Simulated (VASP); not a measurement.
Here is a VASP 6.6.1 calculation.

INCAR

```
ALGO = Normal ; EDIFF = 1E-6
EDIFFG = -0.01 ; ENCUT = 600
GGA = PS ; IBRION = 2
ISIF = 4 ; ISMEAR = 0
LASPH = True ; LCHARG = False
LREAL = False ; LWAVE = False
NELM = 100 ; NSW = 60
PREC = Accurate ; SIGMA = 0.05
```

KPOINTS

```
k-points
0
Gamma
  8 8 8
```

POSCAR

```
AcSiOs
1.0
    4.1418138129      0.0000000000      0.0000000000
   -2.0709069064      3.5869159797      0.0000000000
    0.0000000000      0.0000000000      4.5884343612
Ac Os Si
1 1 1
Direct
    0.0000000000      0.0000000000      0.0000000000
    0.6666666667      0.3333333333      0.5000000000
    0.3333333333      0.6666666667      0.5000000000
```

Potentials or basis: VASP PAW PBE potentials, release 64 (Ac, Os, Si).

Launch:

```console
$ cat potpaw_PBE.64/Ac/POTCAR potpaw_PBE.64/Os/POTCAR potpaw_PBE.64/Si/POTCAR > POTCAR
$ mpirun -np 1 vasp_std > vasp.out
```

(1) Predict the band gap on the k mesh.

Results:

(1) zero (an odd number of electrons rules out a gap without spin polarisation).

Caveat: spin-orbit coupling is left out, which moves the levels of the heavy elements.

Cost: the PBEsol cell relaxation behind this (3 atoms in its input) took 84 s on one MPI rank of Intel Xeon Platinum 8375C (Ice Lake). The host was shared with other jobs.
